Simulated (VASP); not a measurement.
# HfTeSe5 (P-6m2) in VASP: single point with PBE

Aim: the single point of HfTeSe5 with PBE.

Everything below comes from runs of VASP 6.6.1. Logs are shortened: lines on timing, memory, paths and dates and some standing lists are left out, and cuts for length are marked.

### 1 The cell of the first run

The structure is hexagonal, space group P-6m2 (No. 187). The conventional cell has a = 4.888 Å, b = 4.888 Å, c = 9.394 Å, α = 90.00°, β = 90.00°, γ = 120.00°. Within 3.7 Å of Hf (site symmetry -6m2) lie 3 Te at 2.82 Å and 6 Se at 3.10 Å. Within 3.7 Å of Te (site symmetry -6m2) lie 3 Hf at 2.82 Å and 8 Se at 3.10 to 3.53 Å. Se (site symmetry 3m) has 5 Se at 2.59 to 3.60 Å and 3 Hf at 3.10 Å and 3 Te at 3.10 Å within 3.7 Å. Se (site symmetry -6m2) has 8 Se at 3.05 to 3.40 Å within 4.0 Å. Within 3.1 Å of Se (site symmetry 3m) lie 4 Se at 2.33 to 3.05 Å.

The cell was generated, and may not be a known phase.

### 2 Single point, PBE

INCAR

```
  ALGO = Normal
  EDIFF = 1E-6
  ENCUT = 500
  GGA = PE
  GGA_COMPAT = F
  ISIF = 2
  ISMEAR = 0
  LASPH = T
  LCHARG = T
  LELF = T
  LREAL = F
  LVHAR = T
  LWAVE = F
  NBANDS = 32
  NELM = 120
  PREC = Accurate
  SIGMA = 0.15
```

KPOINTS

```
k-points
0
Gamma
  3 3 2
```

POSCAR

```
HfTeSe5
1.0
    4.8884734872      0.0000000000      0.0000000000
   -2.4442367436      4.2335422256      0.0000000000
    0.0000000000      0.0000000000      9.3936186513
Hf Te Se
1 1 5
Direct
    0.3333333333      0.6666666667      0.0000000000
    0.6666666667      0.3333333333      0.0000000000
    0.0000000000      0.0000000000      0.8622839171
    0.0000000000      0.0000000000      0.1377160829
    0.0000000000      0.0000000000      0.5000000000
    0.6666666667      0.3333333333      0.3762447308
    0.6666666667      0.3333333333      0.6237552692
```

Potentials or basis: VASP PAW PBE potentials, release 64 (Hf_pv, Te, Se).

Launch:

```
$ cat potpaw_PBE.64/Hf_pv/POTCAR potpaw_PBE.64/Te/POTCAR potpaw_PBE.64/Se/POTCAR > POTCAR
$ mpirun -np 1 vasp_std > vasp.out
```

OUTCAR:

```text
EDIFF = 1E-6
   ENCUT = 500
   GGA = PE
   ISIF = 2
   ISMEAR = 0
   LASPH = T
   LREAL = F
   NELM = 120
   PREC = Accurate

 ion  position               nearest neighbor table
   1  0.333  0.667  0.000-   2 2.82   2 2.82   2 2.82   4 3.10   3 3.10   4 3.10   3 3.10   4 3.10
                             3 3.10
   2  0.667  0.333  0.000-   1 2.82   1 2.82   1 2.82   4 3.10   3 3.10   3 3.10   4 3.10   3 3.10
                             4 3.10
   3  0.000  0.000  0.862-   4 2.59   2 3.10   1 3.10   1 3.10   2 3.10   2 3.10   1 3.10
   4  0.000  0.000  0.138-   3 2.59   2 3.10   1 3.10   1 3.10   2 3.10   2 3.10   1 3.10
   5  0.000  0.000  0.500-
   6  0.667  0.333  0.376-   7 2.33
   7  0.667  0.333  0.624-   6 2.33

  LATTYP: Found a hexagonal cell.
 ALAT       =     4.8884734872
 C/A-ratio  =     1.9215852711

  Lattice vectors:

 A1 = (   4.8884734872,   0.0000000000,   0.0000000000)
 A2 = (  -2.4442367436,   4.2335422256,   0.0000000000)
 A3 = (   0.0000000000,   0.0000000000,   9.3936186513)

Analysis of symmetry for initial positions (statically):
=====================================================================
 Subroutine PRICEL returns:
 Original cell was already a primitive cell.

 Routine SETGRP: Setting up the symmetry group for a
 hexagonal supercell.

 Subroutine GETGRP returns: Found 12 space group operations
 (whereof 12 operations were pure point group operations)
 out of a pool of 24 trial point group operations.

The static configuration has the point symmetry D_3h.

Analysis of symmetry for dynamics (positions and initial velocities):
=====================================================================
 Subroutine PRICEL returns:
 Original cell was already a primitive cell.

 Routine SETGRP: Setting up the symmetry group for a
 hexagonal supercell.

 Subroutine GETGRP returns: Found 12 space group operations
 (whereof 12 operations were pure point group operations)
 out of a pool of 24 trial point group operations.

The dynamic configuration has the point symmetry D_3h.

 Subroutine INISYM returns: Found 12 space group operations
 (whereof 12 operations are pure point group operations),
 and found     1 'primitive' translations

----------------------------------------------------------------------------------------

                                     Primitive cell

  volume of cell :     194.4062

  direct lattice vectors                    reciprocal lattice vectors
     4.888473487  0.000000000  0.000000000     0.204562836  0.118104408  0.000000000
    -2.444236744  4.233542226  0.000000000     0.000000000  0.236208817  0.000000000
     0.000000000  0.000000000  9.393618651     0.000000000  0.000000000  0.106455248

  length of vectors
     4.888473487  4.888473487  9.393618651     0.236208817  0.236208817  0.106455248

  position of ions in fractional coordinates (direct lattice)
     0.333333333  0.666666667  0.000000000
     0.666666667  0.333333333  0.000000000
     0.000000000  0.000000000  0.862283917
     0.000000000  0.000000000  0.137716083
     0.000000000  0.000000000  0.500000000
     0.666666667  0.333333333  0.376244731
     0.666666667  0.333333333  0.623755269

  ion indices of the primitive-cell ions
   primitive index   ion index
                 1           1
                 2           2
                 3           3
                 4           4
                 5           5
                 6           6
                 7           7

----------------------------------------------------------------------------------------

 KPOINTS: k-points

Automatic generation of k-mesh.
 Grid dimensions read from file:
 generate k-points for:    3    3    2

 Generating k-lattice:

  Cartesian coordinates                     Fractional coordinates (reciprocal lattice)
     0.068187612  0.039368136  0.000000000     0.333333333  0.000000000  0.000000000
     0.000000000  0.078736272  0.000000000     0.000000000  0.333333333  0.000000000
     0.000000000  0.000000000  0.053227624     0.000000000  0.000000000  0.500000000

  Length of vectors
     0.078736272  0.078736272  0.053227624

  Shift w.r.t. Gamma in fractional coordinates (k-lattice)
     0.000000000  0.000000000  0.000000000

 Subroutine IBZKPT returns following result:
 ===========================================

 Found      6 irreducible k-points:

 Following reciprocal coordinates:
            Coordinates               Weight
  0.000000  0.000000  0.000000      1.000000
  0.333333  0.000000  0.000000      6.000000
  0.333333  0.333333  0.000000      2.000000
  0.000000  0.000000  0.500000      1.000000
  0.333333  0.000000  0.500000      6.000000
  0.333333  0.333333  0.500000      2.000000
   k-points           NKPTS =      6   k-points in BZ     NKDIM =      6   number of bands    NBANDS=     32
   number of dos      NEDOS =    301   number of ions     NIONS =      7
   total plane-waves  NPLWV =  90720
   dimension x,y,z NGX =    36 NGY =   36 NGZ =   70
   dimension x,y,z NGXF=    72 NGYF=   72 NGZF=  140
   ions per type =               1   1   5
   NGX,Y,Z   is equivalent  to a cutoff of  12.24, 12.24, 12.39 a.u.
   NGXF,Y,Z  is equivalent  to a cutoff of  24.49, 24.49, 24.78 a.u.
 SYSTEM =  unknown system
   PREC   = accura    normal or accurate (medium, high low for compatibility)
   ISTART =      0    job   : 0-new  1-cont  2-samecut
   ICHARG =      2    charge: 1-file 2-atom 10-const
   ISPIN  =      1    spin polarized calculation?
   LNONCOLLINEAR =      F non collinear calculations
   LSORBIT =      F    spin-orbit coupling
   LASPH  =      T    aspherical Exc in radial PAW
   ENCUT  =  500.0 eV  36.75 Ry    6.06 a.u.   8.91  8.91 17.13*2*pi/ulx,y,z
   NELM   =    120;   NELMIN=  2; NELMDL= -5     # of ELM steps
   EDIFF  = 0.1E-05   stopping-criterion for ELM
   LREAL  =      F    real-space projection
   EDIFFG = 0.1E-04   stopping-criterion for IOM
   NSW    =      0    number of steps for IOM
   IBRION =     -1    ionic relax: 0-MD 1-quasi-New 2-CG
   NFREE  =      0    steps in history (QN), initial steepest desc. (CG)
   ISIF   =      2    stress and relaxation
   ISYM   =      2    0-nonsym 1-usesym 2-fastsym
   POTIM  = 0.5000    time-step for ionic-motion
   TEBEG  =    0.0;   TEEND  =   0.0 temperature during run
   PSTRESS=    0.0 pullay stress
   NELECT =      46.0000    total number of electrons
   NUPDOWN=      -1.0000    fix difference up-down
   EMIN   =  10.00;   EMAX   =-10.00  energy-range for DOS
   EFERMI =   0.00;   METHOD = LEGACY
   ISMEAR =     0;   SIGMA  =   0.15  broadening in eV -4-tet -1-fermi 0-gaus
   EFERMI_NEDOS =   21; number of points for ismear=-14 and -15
   IALGO  =     38    algorithm
   IMIX   =      4    mixing-type and parameters
     AMIX     =   0.40;   BMIX     =  1.00
     AMIX_MAG =   1.60;   BMIX_MAG =  1.00
  volume/ion in A,a.u.               =      27.77       187.42
  Fermi-wavevector in a.u.,A,eV,Ry     =   1.012568  1.913476 13.949964  1.025293
  Thomas-Fermi vector in A             =   2.145685
   LORBIT       =      0    0 simple, 1 ext, 2 COOP (PROOUT), +10 PAW based schemes
   GGA     = PE    functional components
   LHFCALC =     F    Hartree Fock is set to
   AEXX    =    0.0000 exact exchange contribution
   IVDW    =     0    specifies the selected vdW correction
   LEPSILON=     F    determine dielectric tensor
   LRPA    =     F    only Hartree local field effects (RPA)
 non-spin polarized calculation
 Gauss-broadening in eV      SIGMA  =   0.15
  energy-cutoff  :      500.00
  volume of cell :      194.41
 maximum number of plane-waves:      4961
 NGX is ok and might be reduce to    36

 number of electron      45.9999996 magnetization

 Free energy of the ion-electron system (eV)
  ---------------------------------------------------
  ext. energy  EPLUGINS =         0.00000000
  ---------------------------------------------------
  free energy    TOTEN  =       -29.10351413 eV

  energy without entropy =      -29.07748132  energy(sigma->0) =      -29.09049772

 E-fermi :   3.6734     XC(G=0):  -9.1024

 val. band max:        3.6182262859   @ k =   0.3333   0.3333   0.5000
 cond. band min:       3.8250656235   @ k =   0.3333   0.0000   0.5000
 fundamental gap:      0.2068393376
 Fermi energy:         3.6733932000

 k-point     1 :       0.0000    0.0000    0.0000
  band No.  band energies     occupation
      1     -28.5253      2.00000
      2     -28.2056      2.00000
      3     -28.2056      2.00000
      4     -11.6710      2.00000
      5     -11.0837      2.00000
      6      -9.0122      2.00000
[... 24 lines left out ...]
     31       7.3134      0.00000
     32       7.3938      0.00000

 k-point     2 :       0.3333    0.0000    0.0000
  band No.  band energies     occupation
      1     -28.5245      2.00000
      2     -28.2158      2.00000
      3     -28.2081      2.00000
      4     -11.2098      2.00000
      5     -10.8129      2.00000
      6      -8.8636      2.00000
[... 24 lines left out ...]
     31       6.9884      0.00000
     32       7.2597      0.00000

 k-point     3 :       0.3333    0.3333    0.0000
  band No.  band energies     occupation
      1     -28.5241      2.00000
      2     -28.2163      2.00000
      3     -28.2140      2.00000
      4     -10.8792      2.00000
      5     -10.7155      2.00000
      6      -8.7741      2.00000
[... 24 lines left out ...]
     31       6.0686      0.00000
     32       7.0715      0.00000

 k-point     4 :       0.0000    0.0000    0.5000
  band No.  band energies     occupation
      1     -28.5253      2.00000
      2     -28.2055      2.00000
      3     -28.2055      2.00000
      4     -11.5951      2.00000
      5     -11.2157      2.00000
      6      -8.8240      2.00000
[... 24 lines left out ...]
     31       6.8692      0.00000
     32       7.4414      0.00000

 k-point     5 :       0.3333    0.0000    0.5000
  band No.  band energies     occupation
      1     -28.5245      2.00000
      2     -28.2158      2.00000
      3     -28.2081      2.00000
      4     -11.1353      2.00000
      5     -10.9146      2.00000
      6      -8.8546      2.00000
[... 24 lines left out ...]
     31       6.7134      0.00000
     32       7.3693      0.00000

 k-point     6 :       0.3333    0.3333    0.5000
  band No.  band energies     occupation
      1     -28.5241      2.00000
      2     -28.2163      2.00000
      3     -28.2140      2.00000
      4     -10.8709      2.00000
      5     -10.7092      2.00000
      6      -9.0060      2.00000
[... 24 lines left out ...]
     31       5.9410      0.00000
     32       6.5111      0.00000

------------------------ aborting loop because EDIFF is reached ----------------------------------------

  FORCE on cell =-STRESS in cart. coord.  units (eV):
  Direction    XX          YY          ZZ          XY          YZ          ZX
  --------------------------------------------------------------------------------------
  -------------------------------------------------------------------------------------
  Total       -0.2257985     -0.2257985     -0.2489837      0.0000000      0.0000000      0.0000000
  in kB       -1.8608939     -1.8608939     -2.0519718      0.0000000      0.0000000      0.0000000
  external PRESSURE =      -1.9245865 kB  Pullay stress =       0.0000000 kB

 VOLUME and BASIS-vectors are now :
 -----------------------------------------------------------------------------
  energy-cutoff  :      500.00
  volume of cell :      194.41
      direct lattice vectors                 reciprocal lattice vectors
     4.888473487  0.000000000  0.000000000     0.204562836  0.118104408  0.000000000
    -2.444236744  4.233542226  0.000000000     0.000000000  0.236208817  0.000000000
     0.000000000  0.000000000  9.393618651     0.000000000  0.000000000  0.106455248

 POSITION                                       TOTAL-FORCE (eV/Angst)
 -----------------------------------------------------------------------------------
     -0.00000      2.82236      0.00000         0.000000     -0.000000      0.000000
      2.44424      1.41118      0.00000        -0.000000     -0.000000      0.000000
      0.00000      0.00000      8.09997        -0.000000      0.000000      0.020149
      0.00000      0.00000      1.29365        -0.000000     -0.000000     -0.020149
      0.00000      0.00000      4.69681         0.000000     -0.000000      0.000000
      2.44424      1.41118      3.53430        -0.000000     -0.000000      0.037737
      2.44424      1.41118      5.85932        -0.000000     -0.000000     -0.037737
 -----------------------------------------------------------------------------------
    total drift:                               -0.000000      0.000000     -0.000000

  FREE ENERGIE OF THE ION-ELECTRON SYSTEM (eV)
  ---------------------------------------------------
  free  energy   TOTEN  =       -29.1035141296 eV

  energy  without entropy=      -29.0774813169  energy(sigma->0) =      -29.09049772
```

Wall time 82 s (1 thread of Intel Xeon 8481C, shared host); peak memory 0.3 GiB.

Results:

```
Free energy            : -29.1035 eV
Pressure               : -0.2 GPa
Largest force          : 0.038 eV/Å
Band gap on the k mesh : zero (bands 23 and 24 overlap by 0.58 eV)
```

Forces on the atoms (eV/Å):
```
Hf   0.000  0.000  0.000
Te   0.000  0.000  0.000
Se   0.000  0.000  0.020
Se   0.000  0.000 -0.020
Se   0.000  0.000  0.000
Se   0.000  0.000  0.038
Se   0.000  0.000 -0.038
```

Levels at points of the mesh, in eV from the Fermi level:
| k point | band 20 | band 21 | band 22 | band 23 | band 24 | band 25 | band 26 | band 27 |
| --- | --- | --- | --- | --- | --- | --- | --- | --- |
| (0.00, 0.00, 0.00) | -1.71 | -1.58 | -0.68 | -0.68 | -0.30 | -0.30 | 0.59 | 0.92 |
| (0.00, 0.00, 0.50) | -1.70 | -1.28 | -0.61 | -0.61 | -0.36 | -0.36 | 0.54 | 0.88 |

Caveat: the k points lie up to 0.49 Å⁻¹ apart, too coarse for converged energies and pressures of a metal; spin-orbit coupling is left out, which moves the levels of the heavy elements.

The gap in the log of VASP goes by the Fermi energy; the results here count the filled bands.